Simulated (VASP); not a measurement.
**Sb: single point with PBE**

Sb:

```
CELL_PARAMETERS angstrom
5.60892 3.23831 1.94387
-5.60892 3.23831 1.94387
0.00000 -6.47662 1.94387
ATOMIC_POSITIONS crystal
Sb 0.43921 0.26570 0.98843
Sb 0.98843 0.43921 0.26570
Sb 0.26570 0.98843 0.43921
Sb 0.56079 0.73430 0.01157
Sb 0.01157 0.56079 0.73430
Sb 0.73430 0.01157 0.56079
```

| Quantity | Value |
| --- | --- |
| Program | VASP 6.6.1 |
| Task | single point |
| Functional | PBE |
| Potentials or basis | VASP PAW PBE potentials, release 64 (Sb) |
| Cutoff | 520 eV |
| k mesh | 6 × 6 × 6 |
| Occupations | gaussian, width 0.02 eV |
| Spin | no spin polarisation |

```yaml
Pressure: 0.1 GPa
Largest_force: 0.047 eV/Å
```

Forces on the atoms (eV/Å):
```
Sb  -0.003 -0.045 -0.012
Sb   0.041  0.020 -0.012
Sb  -0.037  0.026 -0.012
Sb   0.003  0.045  0.012
Sb  -0.041 -0.020  0.012
Sb   0.037 -0.026  0.012
```

Levels at points of the mesh, in eV from the Fermi level:
| k point | band 11 | band 12 | band 13 | band 14 | band 15 | band 16 | band 17 | band 18 | band 19 | band 20 |
| --- | --- | --- | --- | --- | --- | --- | --- | --- | --- | --- |
| (0.00, 0.00, 0.00) | -2.64 | -2.22 | -2.00 | -0.63 | -0.63 | 1.52 | 1.52 | 1.76 | 2.62 | 3.57 |
| (0.50, 0.00, 0.00) | -1.79 | -1.72 | -0.93 | -0.68 | -0.57 | 0.75 | 1.55 | 2.00 | 2.57 | 2.59 |
| (0.50, 0.50, 0.00) | -2.13 | -1.92 | -1.53 | -0.93 | -0.87 | 0.29 | 0.56 | 1.44 | 2.01 | 2.44 |
| (0.50, 0.50, 0.50) | -2.16 | -2.16 | -1.77 | -0.11 | -0.11 | 0.25 | 1.60 | 1.60 | 2.45 | 2.62 |

Wall time 2.3 min on 1 thread of Intel(R) Xeon(R) Platinum 8488C (Sapphire Rapids), on a shared host, peak memory 0.41 GiB.

Caveat: spin-orbit coupling is left out, which moves the levels of the heavy elements.
